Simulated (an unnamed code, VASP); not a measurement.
## One calculation of Sc3Al, two programs

```
Sc Al
1.0
     4.37479    0.00000    0.00000
     0.00000    4.37479    0.00000
     0.00000    0.00000    4.37479
Sc Al
3 1
Direct
  0.50000 0.00000 0.50000
  0.00000 0.53429 0.50000
  0.50000 0.46571 0.00000
  0.00000 0.00000 0.00000
```

Change from the starting cell: mode 4 (189.8 1/cm) frozen in, largest displacement +0.150 Å.

Alike in both runs: task single point; functional PBEsol; k mesh 12 × 12 × 12; occupations gaussian, width 0.15 eV; no spin polarisation.

|  | VASP | unnamed code |
| --- | --- | --- |
| version | VASP 6.6.1 | unnamed code |
| potentials or method | VASP PAW PBE potentials, release 64 (Sc_sv, Al) | scalar-relativistic, plane waves, PAW |
| plane-wave cutoff (eV) | 520 | 420 |
| valence electrons in the cell | 36 | 36 |

|  | VASP | unnamed code | unnamed code less VASP |
| --- | --- | --- | --- |
| gap on the k mesh at the Fermi level (eV) | none | none | - |
| pressure (GPa) | 0.4 | 0.3 | -0.10 |
| traceless stress, the component that is largest in VASP (GPa) | 0.07 | 0.07 | -0.003 |
| rms of the force components (eV/Å) | 0.367 | 0.366 | -0.0007 |

VASP's potentials were made for PBE, not for PBEsol. Atom by atom the forces differ by 0.001 eV/Å (rms over components). A gap of «none» marks a metal or a gap that the smearing closes.

How long it took:

|  | VASP | unnamed code |
| --- | --- | --- |
| wall time | not given | 13 s |
| run on | 1 core | 2 threads |
| processor | Intel Xeon Platinum 8375C (Ice Lake) | Arm Neoverse V2 |
| launch command | `mpirun -np 1 vasp_std > vasp.out` | `dft run input.yaml --threads 2 --pin off --max-ram 5120MiB --backend cpu --events-out ev --progress --plain --runs-dir out` |

Each run was timed once on a host shared with other jobs, which can slow it. A run may also have computed things that aren't shown. The unnamed code was a development build.
